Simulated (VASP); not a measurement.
Runs of VASP 6.6.1 on NbSeS. The structure is that of space group P3m1 (No. 156), or close to it. The cells are those of the table. 

| spin | cell | k mesh | gap on the mesh (eV) | moment (μB) | largest force (eV/Å) |
| --- | --- | --- | --- | --- | --- |
| collinear, ferromagnetic start | a = 3.379, b = 3.379, c = 20.229 Å, angles 90.0, 90.0, 120.0°, 3 atoms | 12 × 12 × 1 | none | 0.23 | 0.02 |
| off | a = 3.379, b = 3.379, c = 20.240 Å, angles 90.0, 90.0, 120.0°, 3 atoms | 24 × 24 × 1 | none | - | 0.02 |
| collinear, ferromagnetic start | a = 3.436, b = 3.436, c = 20.229 Å, angles 90.0, 90.0, 120.0°, 3 atoms | 12 × 12 × 1 | none | 0.52 | 0.25 |
| collinear, ferromagnetic start | a = 3.379, b = 3.379, c = 20.240 Å, angles 90.0, 90.0, 120.0°, 3 atoms | 9 × 9 × 1 | none | (a) | 0.02 |

Alike in all rows: task single point; level PBE+D3(BJ); potentials or basis VASP PAW PBE potentials, release 64 (Se, Nb_sv, S); cutoff (eV) 400; smearing gaussian 0.05 eV.

Question: Estimate the missing entries.

Answer: (a) 0.00.

A k mesh can miss the band edges, and the runs leave out spin-orbit coupling on Nb, Se.

A gap of «none» marks levels without a gap at the run's occupations.

Timing: 4 timed runs behind this (PBE+D3(BJ) single point; inputs of 3 atoms) took 3.6 to 10 min of wall time each, on one MPI rank of Intel Xeon 6975P-C. Launch command: `mpirun -np 1 vasp_std > vasp.out`. The hosts were shared with other jobs.
